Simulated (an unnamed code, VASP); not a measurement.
**Two plane-wave programs on AgCl**

Contents of POSCAR:

```
AgCl
1.0
    0.0674977016      2.9932461898      2.9932461898
    2.9932461898      0.0674977016      2.9932461898
    3.0607438914      3.0607438914      0.0000000000
Ag Cl
1 1
Direct
    0.0076236992      0.0076236992     -0.0076236992
    0.2423763008      0.2423763008      0.2576236992
```

Contents of INCAR.step1:

```
SYSTEM = AgCl
PREC     = Accurate       ! precision mode
ENCUT    = 520            ! plane-wave cutoff, eV
ISMEAR   = 0              ! smearing method
SIGMA    = 0.01           ! smearing width, eV
LREAL    = .FALSE.        ! projectors in reciprocal space
LASPH    = .TRUE.         ! aspherical terms in the spheres
NELM     = 100            ! most SCF steps
NBANDS   = 16             ! bands
GGA      = PE             ! functional
ALGO     = Normal         ! electronic algorithm
EDIFF    = 1E-4           ! SCF threshold, eV
LWAVE    = .TRUE.         ! write WAVECAR
LCHARG   = .FALSE.        ! write CHGCAR
```

INCAR.step2

```
SYSTEM = AgCl
PREC     = Accurate       ! precision mode
ENCUT    = 520            ! plane-wave cutoff, eV
EDIFF    = 1E-6           ! SCF threshold, eV
ISMEAR   = 0              ! smearing method
SIGMA    = 0.01           ! smearing width, eV
LREAL    = .FALSE.        ! projectors in reciprocal space
LASPH    = .TRUE.         ! aspherical terms in the spheres
NELM     = 100            ! most SCF steps
ALGO     = Normal         ! electronic algorithm
ISIF     = 2              ! what is computed and relaxed
LWAVE    = .FALSE.        ! write WAVECAR
LCHARG   = .FALSE.        ! write CHGCAR
METAGGA  = R2SCAN         ! meta-GGA
LMIXTAU  = .TRUE.       
NBANDS   = 16             ! bands
ISTART   = 1
```

Contents of KPOINTS:

```
regular mesh
0
G
  8 8 8
  0 0 0
```

Input for the unnamed code:

```yaml
crystal:
  lattice:
    - [0.0674977016, 2.9932461898, 2.9932461898]
    - [2.9932461898, 0.0674977016, 2.9932461898]
    - [3.0607438914, 3.0607438914, 0.0]
  atoms:
    - { symbol: Ag, position: [0.0076236992, 0.0076236992, -0.0076236992] }
    - { symbol: Cl, position: [0.2423763008, 0.2423763008, 0.2576236992] }
kpoints:
  mp_grid: { grid: [8, 8, 8] }
  band_path:
    path:
      - [0.0, 0.0, 0.0]
      - [-0.5, -0.5, 0.0]
      - [-0.375, -0.375, 0.25]
      - [-0.375, 0.0, 0.375]
      - [0.0, 0.0, 0.5]
      - [-0.5, -0.25, 0.25]
    npoints: 1
hamiltonian:
  xc: r2scan
scf:
  occupations: { method: fixed }
  n_extra_bands: 4
output:
  forces: true
  stress: true
  eigenvalues: true
  write_density: true
  write_potential: true
  elf: true
  volumetric_format: npy
```

Change from the starting cell: shear_xy strain +4.5%.

Alike in both runs: task single point; functional r2SCAN; k mesh 8 × 8 × 8; no spin polarisation.

|  | VASP | unnamed code |
| --- | --- | --- |
| version | VASP 6.6.1 | unnamed code |
| potentials or method | VASP PAW PBE potentials, release 64 (Ag, Cl) | plane waves, PAW |
| plane-wave cutoff (eV) | 520 | 500 |
| occupations | gaussian, width 0.01 eV | fixed |
| valence electrons in the cell | 18 | 26 |

The unnamed code gave:

* gap on the k mesh at the Fermi level (eV): 1.61
* pressure (GPa): -0.1
* traceless stress, the component that is largest in VASP (GPa): -0.11

**Question.** Estimate VASP's values.

**Answer.** gap on the k mesh at the Fermi level (eV): 1.56; pressure (GPa): -0.1; traceless stress, the component that is largest in VASP (GPa): -0.11.

VASP's potentials were made for PBE, not for r2SCAN. VASP's potentials hold 18 valence electrons a cell and the unnamed code's 26, so a difference there can come from the potentials and not from the codes.

Cost of the runs:

- unnamed code: 3.1 s of wall time on 4 threads (processor not recorded), started by `dft run input.yaml --threads 4 --pin off --max-ram 3686MiB --backend cpu --events-out ev --progress --plain --runs-dir out`.

Each run was timed once on a host shared with other jobs, which can slow it. A time includes anything else that the run computed. The unnamed code was a development build.
